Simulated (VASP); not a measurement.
# BW5 (F-43m) in VASP: single point with PBE

Aim: the single point of BW5 with PBE.

All numbers are computed with VASP 6.6.1; they aren't measurements. Logs are shortened: lines on timing, memory, paths and dates and some standing lists are left out, and cuts for length are marked.

## 1. The cell of the first run

Symmetry: F-43m, No. 216, cubic system. The conventional cell has a = 7.058 Å, b = 7.058 Å, c = 7.058 Å, α = 90.00°, β = 90.00°, γ = 90.00°. B (site symmetry -43m) has 16 W at 2.93 to 3.06 Å within 3.9 Å. W (site symmetry -43m) has 12 W at 2.93 Å and 4 B at 3.06 Å within 3.9 Å. Within 3.3 Å of W (site symmetry 3m) lie 9 W at 2.50 to 2.93 Å and 3 B at 2.93 Å.

The cell was generated, and may not be a known phase.

## 2. Single point, PBE

The input, INCAR:

```
PREC = Accurate
ENCUT = 500
EDIFF = 1E-6
ISMEAR = 0
SIGMA = 0.1
LREAL = F
LASPH = T
NELM = 120
ALGO = Normal
ISIF = 2
LWAVE = F
LCHARG = F
GGA = PE
NBANDS = 46
GGA_COMPAT = F
```

The input, KPOINTS:

```
regular mesh
0
Gamma
  4 4 4
```

The input, POSCAR:

```
BW5
1.0
    0.0000000000      3.5290628100      3.5290628100
    3.5290628100      0.0000000000      3.5290628100
    3.5290628100      3.5290628100      0.0000000000
B W
1 5
Direct
    0.0000000000      0.0000000000      0.0000000000
    0.7500000000      0.7500000000      0.7500000000
    0.3750000000      0.3750000000      0.8750000000
    0.3750000000      0.8750000000      0.3750000000
    0.8750000000      0.3750000000      0.3750000000
    0.3750000000      0.3750000000      0.3750000000
```

Potentials or basis: VASP PAW PBE potentials, release 64 (B, W_sv).

Launch:

```sh
> cat potpaw_PBE.64/B/POTCAR potpaw_PBE.64/W_sv/POTCAR > POTCAR
> mpirun -np 1 vasp_std > vasp.out
```

OUTCAR:

```text
PREC = Accurate
   ENCUT = 500
   EDIFF = 1E-6
   ISMEAR = 0
   LREAL = F
   LASPH = T
   NELM = 120
   ISIF = 2
   GGA = PE

 ion  position               nearest neighbor table
   1  0.000  0.000  0.000-
   2  0.750  0.750  0.750-   3 2.93   4 2.93   6 2.93   3 2.93   5 2.93   6 2.93   4 2.93   5 2.93
                             6 2.93   3 2.93   4 2.93   5 2.93
   3  0.375  0.375  0.875-   6 2.50   4 2.50   5 2.50   6 2.50   4 2.50   5 2.50   2 2.93   2 2.93
                             2 2.93
   4  0.375  0.875  0.375-   6 2.50   3 2.50   3 2.50   5 2.50   6 2.50   5 2.50   2 2.93   2 2.93
                             2 2.93
   5  0.875  0.375  0.375-   6 2.50   3 2.50   4 2.50   3 2.50   4 2.50   6 2.50   2 2.93   2 2.93
                             2 2.93
   6  0.375  0.375  0.375-   3 2.50   4 2.50   5 2.50   3 2.50   4 2.50   5 2.50   2 2.93   2 2.93
                             2 2.93

  LATTYP: Found a face centered cubic cell.
 ALAT       =     7.0581256200

  Lattice vectors:

 A1 = (   0.0000000000,   3.5290628100,   3.5290628100)
 A2 = (   3.5290628100,   0.0000000000,   3.5290628100)
 A3 = (   3.5290628100,   3.5290628100,   0.0000000000)

Analysis of symmetry for initial positions (statically):
=====================================================================
 Subroutine PRICEL returns:
 Original cell was already a primitive cell.

 Routine SETGRP: Setting up the symmetry group for a
 face centered cubic supercell.

 Subroutine GETGRP returns: Found 24 space group operations
 (whereof 24 operations were pure point group operations)
 out of a pool of 48 trial point group operations.

The static configuration has the point symmetry T_d .

Analysis of symmetry for dynamics (positions and initial velocities):
=====================================================================
 Subroutine PRICEL returns:
 Original cell was already a primitive cell.

 Routine SETGRP: Setting up the symmetry group for a
 face centered cubic supercell.

 Subroutine GETGRP returns: Found 24 space group operations
 (whereof 24 operations were pure point group operations)
 out of a pool of 48 trial point group operations.

The dynamic configuration has the point symmetry T_d .

 Subroutine INISYM returns: Found 24 space group operations
 (whereof 24 operations are pure point group operations),
 and found     1 'primitive' translations
[... 85 lines left out ...]
   NELM   =    120;   NELMIN=  2; NELMDL= -5     # of ELM steps
   EDIFF  = 0.1E-05   stopping-criterion for ELM
   LREAL  =      F    real-space projection
   EDIFFG = 0.1E-04   stopping-criterion for IOM
   NSW    =      0    number of steps for IOM
   IBRION =     -1    ionic relax: 0-MD 1-quasi-New 2-CG
   NFREE  =      0    steps in history (QN), initial steepest desc. (CG)
   ISIF   =      2    stress and relaxation
   ISYM   =      2    0-nonsym 1-usesym 2-fastsym
   POTIM  = 0.5000    time-step for ionic-motion
   TEBEG  =    0.0;   TEEND  =   0.0 temperature during run
   PSTRESS=    0.0 pullay stress
   NELECT =      73.0000    total number of electrons
   NUPDOWN=      -1.0000    fix difference up-down
   EMIN   =  10.00;   EMAX   =-10.00  energy-range for DOS
   EFERMI =   0.00;   METHOD = LEGACY
   ISMEAR =     0;   SIGMA  =   0.10  broadening in eV -4-tet -1-fermi 0-gaus
   EFERMI_NEDOS =   21; number of points for ismear=-14 and -15
   IALGO  =     38    algorithm
   IMIX   =      4    mixing-type and parameters
     AMIX     =   0.40;   BMIX     =  1.00
     AMIX_MAG =   1.60;   BMIX_MAG =  1.00
  volume/ion in A,a.u.               =      14.65        98.87
  Fermi-wavevector in a.u.,A,eV,Ry     =   1.538791  2.907894 32.216946  2.367879
  Thomas-Fermi vector in A             =   2.645110
   LORBIT       =      0    0 simple, 1 ext, 2 COOP (PROOUT), +10 PAW based schemes
   GGA     = PE    functional components
   LHFCALC =     F    Hartree Fock is set to
   AEXX    =    0.0000 exact exchange contribution
   IVDW    =     0    specifies the selected vdW correction
   LEPSILON=     F    determine dielectric tensor
   LRPA    =     F    only Hartree local field effects (RPA)
 non-spin polarized calculation
 Gauss-broadening in eV      SIGMA  =   0.10
  energy-cutoff  :      500.00
  volume of cell :       87.90
 maximum number of plane-waves:      2252
   NGX = 19   NGY = 19   NGZ = 19

 number of electron      72.9999995 magnetization

 Free energy of the ion-electron system (eV)
  ---------------------------------------------------
  ext. energy  EPLUGINS =         0.00000000
  ---------------------------------------------------
  free energy    TOTEN  =       -63.76435644 eV

  energy without entropy =      -63.74189320  energy(sigma->0) =      -63.75312482

 E-fermi :  10.7930     XC(G=0): -13.2974

 val. band max:       10.7107180063   @ k =   0.5000   0.2500   0.0000
 cond. band min:      10.8079377533   @ k =   0.5000   0.0000   0.0000
 fundamental gap:      0.0972197471
 Fermi energy:        10.7930026377

 k-point     1 :       0.0000    0.0000    0.0000
  band No.  band energies     occupation
      1     -63.3922      2.00000
      2     -63.1444      2.00000
      3     -62.7812      2.00000
      4     -62.7812      2.00000
      5     -62.7812      2.00000
      6     -29.4362      2.00000
[... 381 lines left out ...]
     45      14.2125      0.00000
     46      14.2870      0.00000

------------------------ aborting loop because EDIFF is reached ----------------------------------------

  FORCE on cell =-STRESS in cart. coord.  units (eV):
  Direction    XX          YY          ZZ          XY          YZ          ZX
  --------------------------------------------------------------------------------------
  -------------------------------------------------------------------------------------
  Total       18.3413529     18.3413529     18.3413529      0.0000000      0.0000000      0.0000000
  in kB      334.2980080    334.2980080    334.2980080      0.0000000      0.0000000      0.0000000
  external PRESSURE =     334.2980080 kB  Pullay stress =       0.0000000 kB

 VOLUME and BASIS-vectors are now :
 -----------------------------------------------------------------------------
  energy-cutoff  :      500.00
  volume of cell :       87.90
      direct lattice vectors                 reciprocal lattice vectors
     0.000000000  3.529062810  3.529062810    -0.141680675  0.141680675  0.141680675
     3.529062810  0.000000000  3.529062810     0.141680675 -0.141680675  0.141680675
     3.529062810  3.529062810  0.000000000     0.141680675  0.141680675 -0.141680675

 POSITION                                       TOTAL-FORCE (eV/Angst)
 -----------------------------------------------------------------------------------
      0.00000      0.00000      0.00000        -0.000000     -0.000000     -0.000000
      5.29359      5.29359      5.29359        -0.000000     -0.000000     -0.000000
      4.41133      4.41133      2.64680         0.355412      0.355412     -0.355412
      4.41133      2.64680      4.41133         0.355412     -0.355412      0.355412
      2.64680      4.41133      4.41133        -0.355412      0.355412      0.355412
      2.64680      2.64680      2.64680        -0.355412     -0.355412     -0.355412
 -----------------------------------------------------------------------------------
    total drift:                                0.000000      0.000000     -0.000000

  FREE ENERGIE OF THE ION-ELECTRON SYSTEM (eV)
  ---------------------------------------------------
  free  energy   TOTEN  =       -63.7643564446 eV

  energy  without entropy=      -63.7418932037  energy(sigma->0) =      -63.75312482
```

stdout:

```text
POSCAR found type information on POSCAR B W
 POSCAR found :  2 types and       6 ions
 scaLAPACK will be used
 LDA part: xc-table for (Slater+PW92), standard interpolation
 POSCAR, INCAR and KPOINTS ok, starting setup
 FFT: planning ... GRIDC
 FFT: planning ... GRID_SOFT
 FFT: planning ... GRID
 WAVECAR not read
 entering main loop
```

Wall time 29 s (1 thread of Intel Xeon 8481C, shared host); peak memory 0.21 GiB.

Results:

- Free energy: -63.7644 eV
- Pressure: 33.4 GPa
- Band gap on the k mesh: zero (an odd number of electrons rules out a gap without spin polarisation)

Levels at points of the mesh, in eV from the Fermi level:
| k point | band 34 | band 35 | band 36 | band 37 | band 38 | band 39 |
| --- | --- | --- | --- | --- | --- | --- |
| (0.00, 0.00, 0.00) | -1.09 | -1.09 | -1.09 | 1.98 | 1.98 | 1.98 |
| (0.50, 0.00, 0.00) | -1.26 | -1.26 | -1.26 | 0.01 | 1.24 | 1.24 |
| (0.50, 0.50, 0.00) | -1.63 | -1.63 | -0.76 | -0.76 | -0.41 | 0.54 |

Caveat: the k points lie up to 0.39 Å⁻¹ apart, too coarse for converged energies and pressures of a metal; spin-orbit coupling is left out, which moves the levels of the heavy elements.

The gap in the log of VASP goes by the Fermi energy; the results here count the filled bands.